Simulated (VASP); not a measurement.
Crystal: Zr3AlN3.

```
Zr Al N
1.0
     4.90824    0.00000    0.00000
     0.00000    4.90824    0.00000
     0.00000    0.00000    4.90824
Zr Al N
3 1 3
Direct
  0.50000 0.00000 0.00000
  0.00000 0.50000 0.00000
  0.00000 0.00000 0.50000
  0.50000 0.50000 0.50000
  0.00000 0.50000 0.50000
  0.50000 0.00000 0.50000
  0.50000 0.50000 0.00000
```

The cell was generated, and may not be a known phase.

- Program: VASP 6.6.1
- Task: relaxation of cell and atoms
- Functional: PBE
- Potentials or basis: VASP PAW PBE potentials, release 64 (Zr_sv, Al, N)
- Cutoff: 600 eV
- k mesh: 3 × 3 × 3
- Occupations: gaussian, width 0.15 eV
- Spin: no spin polarisation

At the start: pressure -28.6 GPa; volume 16.89 Å³/atom.

Task: How do energy, volume and symmetry change on relaxing?

Result: Over 4 steps the energy falls by 417.4 meV/atom and the volume is 13.18 Å³/atom (-22.0 %); space group Pm-3m (No. 221, to 0.1 Å) before and after.

The path:
| step | energy change (eV) | largest force (eV/Å) | pressure (GPa) | volume (Å³) |
| --- | --- | --- | --- | --- |
| 1 | 0.0000 | 0.0000 | -28.62 | 118.24 |
| 2 | 0.1551 | 0.0000 | 64.10 | 73.75 |
| 3 | -2.9176 | 0.0000 | -1.74 | 92.91 |
| 4 | -2.9221 | 0.0000 | -0.36 | 92.23 |

Final structure:
```cif
data_structure
_symmetry_space_group_name_H-M 'P 1'
_symmetry_Int_Tables_number 1
_cell_length_a 4.5181
_cell_length_b 4.5181
_cell_length_c 4.5181
_cell_angle_alpha 90.000
_cell_angle_beta 90.000
_cell_angle_gamma 90.000
_cell_volume 92.23
loop_
_atom_site_label
_atom_site_type_symbol
_atom_site_fract_x
_atom_site_fract_y
_atom_site_fract_z
_atom_site_occupancy
Zr1 Zr 0.50000 0.00000 0.00000 1
Zr2 Zr 0.00000 0.50000 0.00000 1
Zr3 Zr 0.00000 0.00000 0.50000 1
Al1 Al 0.50000 0.50000 0.50000 1
N1 N 0.00000 0.50000 0.50000 1
N2 N 0.50000 0.00000 0.50000 1
N3 N 0.50000 0.50000 0.00000 1
```

Caveat: the k points lie up to 0.46 Å⁻¹ apart in the final cell, too coarse for converged energies and pressures of a metal; the volume moved by over 15 % at a fixed basis, so the end points are rough.

Cost: the PBE cell relaxation behind this (7 atoms in its input) took 1.8 min of wall time on one MPI rank of Intel Xeon (Emerald Rapids). The command was `mpirun -np 1 vasp_std > vasp.out`. The host was shared with other jobs.
